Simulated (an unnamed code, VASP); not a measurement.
## CdI2: VASP beside the unnamed code

```
Cd I
1.0
     4.24701    0.00000    0.00000
    -2.12350    3.67802    0.00000
     0.00000    0.00000    6.89503
Cd I
1 2
Direct
  0.00000 0.00000 0.00000
  0.33333 0.66667 0.24939
  0.66667 0.33333 0.75061
```

Alike in both runs: task single point; functional PBE-based screened hybrid with a share of 0.1 of exact exchange and HFSCREEN = 0.3; k mesh 6 × 6 × 2; no spin polarisation.

|  | VASP | unnamed code |
| --- | --- | --- |
| version | VASP 6.6.1 | unnamed code |
| potentials or method | VASP PAW PBE potentials, release 64 (Cd, I) | plane waves |
| plane-wave cutoff (eV) | 400 | 420 |
| occupations | gaussian, width 0.01 eV | fixed |
| valence electrons in the cell | 26 | 54 |

VASP gave:

- gap on the k mesh at the Fermi level (eV): 2.67
- pressure (GPa): 1.2
- traceless stress, the component that is largest in VASP (GPa): -0.09
- rms of the force components (eV/Å): 0.016

**Question.** Which values does the unnamed code return?

**Answer.** gap on the k mesh at the Fermi level (eV): 2.67; pressure (GPa): 1.3; traceless stress, the component that is largest in VASP (GPa): -0.08; rms of the force components (eV/Å): 0.007.

VASP's potentials were made for PBE, not for PBE-based screened hybrid. Atom by atom the forces differ by 0.009 eV/Å (rms over components). VASP's potentials hold 26 valence electrons a cell and the unnamed code's 54, so a difference there can come from the potentials and not from the codes. The unnamed code's warnings: stress exchange threshold loose, stress scf threshold loose.

The k mesh is coarse, so the values compare programs but aren't converged. Neither program's run includes spin-orbit coupling.

How long it took:

|  | VASP | unnamed code |
| --- | --- | --- |
| wall time | not given | 57 s |
| run on | 1 core | 4 threads |
| processor | AMD EPYC 7571 | not recorded |
| launch command | `mpirun -np 1 vasp_std > vasp.out` | `dft run input.yaml --threads 4 --pin off --max-ram 3686MiB --backend cpu --events-out ev --progress --plain --runs-dir out` |

Each time is that of a single run on a host shared with other jobs, which can slow it. A run may also have computed things that aren't shown. The unnamed code was a development build.
